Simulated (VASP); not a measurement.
# ZrHCl4 (F-43m) in VASP: relaxation of cell and atoms with PBE

Aim: the relaxation of cell and atoms of ZrHCl4 with PBE.

All numbers are computed with VASP 6.6.1; they aren't measurements. Logs are shortened: lines on timing, memory, paths and dates and some standing lists are left out, and cuts for length are marked.

## Step 1: The cell of the first run

Symmetry: F-43m, No. 216, cubic system. Conventional cell: a = 8.343 Å, b = 8.343 Å, c = 8.343 Å, α = 90.00°, β = 90.00°, γ = 90.00°. Zr (site symmetry -43m) has 12 Cl at 3.46 Å and 4 H at 3.61 Å within 4.5 Å. H (site symmetry -43m) has 12 Cl at 3.46 Å and 4 Zr at 3.61 Å within 4.5 Å. Cl (site symmetry 3m) has 6 Cl at 2.93 to 2.97 Å and 3 H at 3.46 Å and 3 Zr at 3.46 Å within 3.9 Å.

The cell was generated, and may not be a known phase.

## Step 2: Relaxation of cell and atoms, PBE

The input, INCAR:

```
SYSTEM = ZrHCl4
ALGO = Normal
EDIFF = 1E-7
EDIFFG = -0.04
ENCUT = 500
GGA = PE
GGA_COMPAT = .FALSE.
IBRION = 2
ISIF = 3
ISMEAR = 0
LASPH = .TRUE.
LCHARG = .FALSE.
LREAL = .FALSE.
LWAVE = .FALSE.
NELM = 120
NELMIN = 4
NSW = 90
PREC = Accurate
SIGMA = 0.1
```

The input, KPOINTS:

```
k-points
0
G
  4 4 4
  0 0 0
```

The input, POSCAR:

```
ZrHCl4
1.0
    0.0000000000      4.1715495800      4.1715495800
    4.1715495800      0.0000000000      4.1715495800
    4.1715495800      4.1715495800      0.0000000000
Zr H Cl
1 1 4
Direct
    0.5000000000      0.5000000000      0.5000000000
    0.2500000000      0.2500000000      0.2500000000
    0.3725144900      0.8758285000      0.8758285000
    0.8758285000      0.8758285000      0.3725144900
    0.8758285000      0.8758285000      0.8758285000
    0.8758285000      0.3725144900      0.8758285000
```

Potentials or basis: VASP PAW PBE potentials, release 64 (Zr_sv, H, Cl).

Command:

```console
cat potpaw_PBE.64/Zr_sv/POTCAR potpaw_PBE.64/H/POTCAR potpaw_PBE.64/Cl/POTCAR > POTCAR
mpirun -np 1 vasp_std > vasp.out
```

OUTCAR:

```text
SYSTEM = ZrHCl4
   EDIFF = 1E-7
   EDIFFG = -0.04
   ENCUT = 500
   GGA = PE
   IBRION = 2
   ISIF = 3
   ISMEAR = 0
   LASPH = .TRUE.
   LREAL = .FALSE.
   NELM = 120
   NELMIN = 4
   NSW = 90
   PREC = Accurate

 ion  position               nearest neighbor table
   1  0.500  0.500  0.500-
   2  0.250  0.250  0.250-
   3  0.373  0.876  0.876-
   4  0.876  0.876  0.373-
   5  0.876  0.876  0.876-
   6  0.876  0.373  0.876-

  LATTYP: Found a face centered cubic cell.
 ALAT       =     8.3430991600

  Lattice vectors:

 A1 = (   0.0000000000,   4.1715495800,   4.1715495800)
 A2 = (   4.1715495800,   0.0000000000,   4.1715495800)
 A3 = (   4.1715495800,   4.1715495800,   0.0000000000)

Analysis of symmetry for initial positions (statically):
=====================================================================
 Subroutine PRICEL returns:
 Original cell was already a primitive cell.

 Routine SETGRP: Setting up the symmetry group for a
 face centered cubic supercell.

 Subroutine GETGRP returns: Found 24 space group operations
 (whereof 24 operations were pure point group operations)
 out of a pool of 48 trial point group operations.

The static configuration has the point symmetry T_d .

Analysis of symmetry for dynamics (positions and initial velocities):
=====================================================================
 Subroutine PRICEL returns:
 Original cell was already a primitive cell.

 Routine SETGRP: Setting up the symmetry group for a
 face centered cubic supercell.

 Subroutine GETGRP returns: Found 24 space group operations
 (whereof 24 operations were pure point group operations)
 out of a pool of 48 trial point group operations.

The dynamic configuration has the point symmetry T_d .

 Subroutine INISYM returns: Found 24 space group operations
 (whereof 24 operations are pure point group operations),
 and found     1 'primitive' translations

----------------------------------------------------------------------------------------

                                     Primitive cell

  volume of cell :     145.1852

  direct lattice vectors                    reciprocal lattice vectors
     0.000000000  4.171549580  4.171549580    -0.119859537  0.119859537  0.119859537
     4.171549580  0.000000000  4.171549580     0.119859537 -0.119859537  0.119859537
     4.171549580  4.171549580  0.000000000     0.119859537  0.119859537 -0.119859537

  length of vectors
     5.899461992  5.899461992  5.899461992     0.207602807  0.207602807  0.207602807

  position of ions in fractional coordinates (direct lattice)
     0.500000000  0.500000000  0.500000000
     0.250000000  0.250000000  0.250000000
     0.372514490  0.875828500  0.875828500
     0.875828500  0.875828500  0.372514490
     0.875828500  0.875828500  0.875828500
     0.875828500  0.372514490  0.875828500

  ion indices of the primitive-cell ions
   primitive index   ion index
                 1           1
                 2           2
                 3           3
                 4           4
                 5           5
                 6           6

----------------------------------------------------------------------------------------

 KPOINTS: k-points

Automatic generation of k-mesh.
 Grid dimensions read from file:
 generate k-points for:    4    4    4

 Generating k-lattice:

  Cartesian coordinates                     Fractional coordinates (reciprocal lattice)
    -0.029964884  0.029964884  0.029964884     0.250000000  0.000000000  0.000000000
     0.029964884 -0.029964884  0.029964884     0.000000000  0.250000000  0.000000000
     0.029964884  0.029964884 -0.029964884     0.000000000  0.000000000  0.250000000

  Length of vectors
     0.051900702  0.051900702  0.051900702

  Shift w.r.t. Gamma in fractional coordinates (k-lattice)
     0.000000000  0.000000000  0.000000000

 Subroutine IBZKPT returns following result:
 ===========================================

 Found      8 irreducible k-points:

 Following reciprocal coordinates:
            Coordinates               Weight
  0.000000  0.000000  0.000000      1.000000
  0.250000  0.000000  0.000000      8.000000
  0.500000  0.000000  0.000000      4.000000
  0.250000  0.250000  0.000000      6.000000
  0.500000  0.250000  0.000000     24.000000
 -0.250000  0.250000  0.000000     12.000000
  0.500000  0.500000  0.000000      3.000000
 -0.250000  0.500000  0.250000      6.000000
   k-points           NKPTS =      8   k-points in BZ     NKDIM =      8   number of bands    NBANDS=     24
   number of dos      NEDOS =    301   number of ions     NIONS =      6
   total plane-waves  NPLWV = 110592
   dimension x,y,z NGX =    48 NGY =   48 NGZ =   48
   dimension x,y,z NGXF=    96 NGYF=   96 NGZF=   96
   ions per type =               1   1   4
   NGX,Y,Z   is equivalent  to a cutoff of  13.53, 13.53, 13.53 a.u.
   NGXF,Y,Z  is equivalent  to a cutoff of  27.05, 27.05, 27.05 a.u.
 SYSTEM =  ZrHCl4
   PREC   = accura    normal or accurate (medium, high low for compatibility)
   ISTART =      0    job   : 0-new  1-cont  2-samecut
   ICHARG =      2    charge: 1-file 2-atom 10-const
   ISPIN  =      1    spin polarized calculation?
   LNONCOLLINEAR =      F non collinear calculations
   LSORBIT =      F    spin-orbit coupling
   LASPH  =      T    aspherical Exc in radial PAW
   ENCUT  =  500.0 eV  36.75 Ry    6.06 a.u.  10.76 10.76 10.76*2*pi/ulx,y,z
   NELM   =    120;   NELMIN=  4; NELMDL= -5     # of ELM steps
   EDIFF  = 0.1E-06   stopping-criterion for ELM
   LREAL  =      F    real-space projection
   EDIFFG = -.4E-01   stopping-criterion for IOM
   NSW    =     90    number of steps for IOM
   IBRION =      2    ionic relax: 0-MD 1-quasi-New 2-CG
   NFREE  =      1    steps in history (QN), initial steepest desc. (CG)
   ISIF   =      3    stress and relaxation
   ISYM   =      2    0-nonsym 1-usesym 2-fastsym
   POTIM  = 0.5000    time-step for ionic-motion
   TEBEG  =    0.0;   TEEND  =   0.0 temperature during run
   PSTRESS=    0.0 pullay stress
   NELECT =      41.0000    total number of electrons
   NUPDOWN=      -1.0000    fix difference up-down
   EMIN   =  10.00;   EMAX   =-10.00  energy-range for DOS
   EFERMI =   0.00;   METHOD = LEGACY
   ISMEAR =     0;   SIGMA  =   0.10  broadening in eV -4-tet -1-fermi 0-gaus
   EFERMI_NEDOS =   21; number of points for ismear=-14 and -15
   IALGO  =     38    algorithm
   IMIX   =      4    mixing-type and parameters
     AMIX     =   0.40;   BMIX     =  1.00
     AMIX_MAG =   1.60;   BMIX_MAG =  1.00
  volume/ion in A,a.u.               =      24.20       163.29
  Fermi-wavevector in a.u.,A,eV,Ry     =   1.074060  2.029680 15.695759  1.153606
  Thomas-Fermi vector in A             =   2.209878
   LORBIT       =      0    0 simple, 1 ext, 2 COOP (PROOUT), +10 PAW based schemes
   GGA     = PE    functional components
   LHFCALC =     F    Hartree Fock is set to
   AEXX    =    0.0000 exact exchange contribution
   IVDW    =     0    specifies the selected vdW correction
   LEPSILON=     F    determine dielectric tensor
   LRPA    =     F    only Hartree local field effects (RPA)
 conjugate gradient relaxation of ions
 non-spin polarized calculation
 Gauss-broadening in eV      SIGMA  =   0.10
  energy-cutoff  :      500.00
  volume of cell :      145.19
 maximum number of plane-waves:      3708
 NGX is ok and might be reduce to    48

--------------------------------------- Ionic step        1  -------------------------------------------

 number of electron      41.0000005 magnetization

 Free energy of the ion-electron system (eV)
  ---------------------------------------------------
  ext. energy  EPLUGINS =         0.00000000
  ---------------------------------------------------
  free energy    TOTEN  =       -15.10388904 eV

  energy without entropy =      -15.06600503  energy(sigma->0) =      -15.08494704

------------------------ aborting loop because EDIFF is reached ----------------------------------------

  FORCE on cell =-STRESS in cart. coord.  units (eV):
  Direction    XX          YY          ZZ          XY          YZ          ZX
  --------------------------------------------------------------------------------------
  -------------------------------------------------------------------------------------
  Total       -5.2885919     -5.2885919     -5.2885919     -0.0000000     -0.0000000     -0.0000000
  in kB      -58.3617641    -58.3617641    -58.3617641     -0.0000000     -0.0000000     -0.0000000
  external PRESSURE =     -58.3617641 kB  Pullay stress =       0.0000000 kB
[... 65 lines left out ...]
  energy  without entropy=      -15.5751459342  energy(sigma->0) =      -15.58792851

--------------------------------------- Ionic step        3  -------------------------------------------

 number of electron      41.0000000 magnetization

 Free energy of the ion-electron system (eV)
  ---------------------------------------------------
  ext. energy  EPLUGINS =         0.00000000
  ---------------------------------------------------
  free energy    TOTEN  =       -15.66634168 eV

  energy without entropy =      -15.64540959  energy(sigma->0) =      -15.65587563

 E-fermi :   4.1172     XC(G=0):  -9.4707

 val. band max:        4.0226423356   @ k =   0.5000   0.0000   0.0000
 cond. band min:       4.2016036005   @ k =   0.2500   0.2500   0.0000
 fundamental gap:      0.1789612649
 Fermi energy:         4.1171751901

 k-point     1 :       0.0000    0.0000    0.0000
  band No.  band energies     occupation
      1     -47.5548      2.00000
      2     -25.3980      2.00000
      3     -25.3980      2.00000
      4     -25.3980      2.00000
      5     -12.6842      2.00000
      6     -10.1623      2.00000
[... 238 lines left out ...]
  FREE ENERGIE OF THE ION-ELECTRON SYSTEM (eV)
  ---------------------------------------------------
  free  energy   TOTEN  =       -15.6663416793 eV

  energy  without entropy=      -15.6454095860  energy(sigma->0) =      -15.65587563

 reached required accuracy - stopping structural energy minimisation
```

It took 2.8 min on 1 thread of Intel Xeon 8481C, shared host; peak memory 0.35 GiB.

Results:

| Item | Value |
| --- | --- |
| Free energy | -15.6663 eV |
| Relaxed volume | 20.08 Å³/atom |
| Relaxed cell | a = 5.543 Å, b = 5.543 Å, c = 5.543 Å, α = 60.00°, β = 60.00°, γ = 60.00° |
| Space group after relaxing (to 0.1 Å) | F-43m (No. 216) |
| Energy gained by relaxing | 93.7 meV/atom |
| Ionic steps | 3 |
| Pressure after relaxing | -0.3 GPa |
| Largest force after relaxing | 0.031 eV/Å |
| Band gap on the k mesh | zero (an odd number of electrons rules out a gap without spin polarisation) |

Forces on the atoms (eV/Å):
```
Zr   0.000  0.000  0.000
H    0.000  0.000  0.000
Cl   0.018 -0.018 -0.018
Cl  -0.018 -0.018  0.018
Cl   0.018  0.018  0.018
Cl  -0.018  0.018 -0.018
```

Step by step:
```csv
step,energy change (eV),largest force (eV/Å),pressure (GPa),volume (Å³)
1,0.0000,0.1874,-5.84,145.19
2,-0.4968,0.0589,-2.57,127.44
3,-0.5625,0.0307,-0.30,120.46
```

Final structure:
```
CELL_PARAMETERS angstrom
0.00000 3.91982 3.91982
3.91982 0.00000 3.91982
3.91982 3.91982 0.00000
ATOMIC_POSITIONS crystal
Zr 0.50000 0.50000 0.50000
H 0.25000 0.25000 0.25000
Cl 0.37521 0.87493 0.87493
Cl 0.87493 0.87493 0.37521
Cl 0.87493 0.87493 0.87493
Cl 0.87493 0.37521 0.87493
```

Caveat: the volume moved by over 15 % at a fixed basis, so the end points are rough; an odd number of electrons without spin polarisation forces a metal; a magnetic or distorted state may lie lower.

The gap in the log of VASP goes by the Fermi energy; the results here count the filled bands.